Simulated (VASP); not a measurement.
Wanted: the native input for a VASP 6.6.1 run.

```
Task                   : relaxation of cell and atoms
Functional             : PBEsol
Potentials or basis    : VASP PAW PBE potentials, release 64 (Zr_sv)
Cutoff                 : 600 eV
k mesh                 : 15 × 15 × 8
Occupations            : fermi-dirac, width 0.15 eV
Spin                   : no spin polarisation
Dipole correction      : no
Further INCAR settings : ALGO = Fast; EDIFF = 1e-07; IBRION = 2; EDIFFG = -0.001; NSW = 80; ISIF = 3
```

The structure of Zr lies in POSCAR:

```
Zr
1.0
    3.1834312004      0.0000000000      0.0000000000
   -1.5917156002      2.7569322907      0.0000000000
    0.0000000000      0.0000000000      5.1176264924
Zr
2
Direct
    0.3333333333      0.6666666667      0.2500000000
    0.6666666667      0.3333333333      0.7500000000
```

These files were run (other wordings do the same):

INCAR

```
SYSTEM = Zr
ALGO     = Fast           ! electronic algorithm
EDIFF    = 1E-7           ! SCF threshold, eV
EDIFFG   = -0.001         ! ionic threshold
ENCUT    = 600            ! plane-wave cutoff, eV
GGA      = PS             ! functional
IBRION   = 2              ! ionic algorithm
ISIF     = 3              ! what is computed and relaxed
ISMEAR   = -1             ! smearing method
LASPH    = .True.         ! aspherical terms in the spheres
LCHARG   = .False.        ! write CHGCAR
LREAL    = .False.        ! projectors in reciprocal space
LWAVE    = .False.        ! write WAVECAR
NELM     = 60             ! most SCF steps
NSW      = 80             ! ionic steps
PREC     = Accurate       ! precision mode
SIGMA    = 0.15           ! smearing width, eV
```

KPOINTS

```
k-points
0
Gamma
  15 15 8
  0 0 0
```

Potentials or basis: VASP PAW PBE potentials, release 64 (Zr_sv).

Command:

```bash
$ cat potpaw_PBE.64/Zr_sv/POTCAR > POTCAR
$ mpirun -np 1 vasp_std > vasp.out
```

Results of the run:

The relaxed volume is 22.51 Å³/atom, the relaxed cell is a = 3.181 Å, b = 3.181 Å, c = 5.138 Å, α = 90.00°, β = 90.00°, γ = 120.00° and the space group after relaxing (to 0.1 Å) is P6_3/mmc (No. 194). The energy gained by relaxing is 0.1 meV/atom. The ionic steps are 11 and the pressure after relaxing is 0.0 GPa. The band gap on the k mesh is zero (bands 12 and 13 overlap by 1.28 eV).

Caveat: the PAW data sets were made with another functional, which shifts forces and pressure a little.

Run time: 6.7 min on 1 thread of Intel(R) Xeon(R) 6975P-C (Granite Rapids) (shared host), peak memory 0.25 GiB.
